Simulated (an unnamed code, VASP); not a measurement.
TiIn2Te3: VASP beside the unnamed code

```xyz
6
Lattice="6.3444 0.0000 0.0000 -3.1722 5.4944 0.0000 0.0000 0.0000 5.9772" Properties=species:S:1:pos:R:3 pbc="T T T"
Ti    0.0000    0.0000    3.1840
In    3.1722    1.8315    6.1712
In    0.0000    3.6629    6.1712
Te    1.5861    2.7472    3.1800
Te    3.1722    0.0000    3.1800
Te   -1.5861    2.7472    3.1800
```

Change from the starting cell: species swapped into the ErCo3Ge2 type (P6mm, No. 183).

Alike in both runs: functional PBE; k mesh 3 × 3 × 4; occupations gaussian, width 0.1 eV; no spin polarisation.

The unnamed code relaxed the structure, and its values are those at the end. VASP's run is a single point on that final structure, the one shown.

|  | VASP | unnamed code |
| --- | --- | --- |
| version | VASP 6.6.1 | unnamed code |
| potentials or method | VASP PAW PBE potentials, release 64 (Ti_sv, In_d, Te) | scalar-relativistic, plane waves, PAW |
| plane-wave cutoff (eV) | 520 | 420 |
| valence electrons in the cell | 56 | 86 |

|  | VASP | unnamed code | unnamed code less VASP |
| --- | --- | --- | --- |
| gap on the k mesh at the Fermi level (eV) | none | none | - |
| pressure (GPa) | 0.0 | 0.0 | +0.02 |

A gap of «none» marks a metal or a gap that the smearing closes. The functional is the same, so the differences come from potentials, cutoffs and numerics. VASP's potentials hold 56 valence electrons a cell and the unnamed code's 86, so a difference there can come from the potentials and not from the codes.

The k mesh is coarse, so the values compare programs but aren't converged. Neither program's run includes spin-orbit coupling.

Time and hardware:

- unnamed code: 5.6 min of wall time on 1 thread of an Intel Xeon at 2.5 GHz (Skylake/Cascade Lake), started by `dft run input.yaml --threads 1 --pin off --max-ram 2560MiB --backend cpu --events-out ev --progress --plain --runs-dir out`.

Each time is that of a single run on a host shared with other jobs, which can slow it. The unnamed code's time covers its whole relaxation, of 19 steps. The unnamed code was a development build.
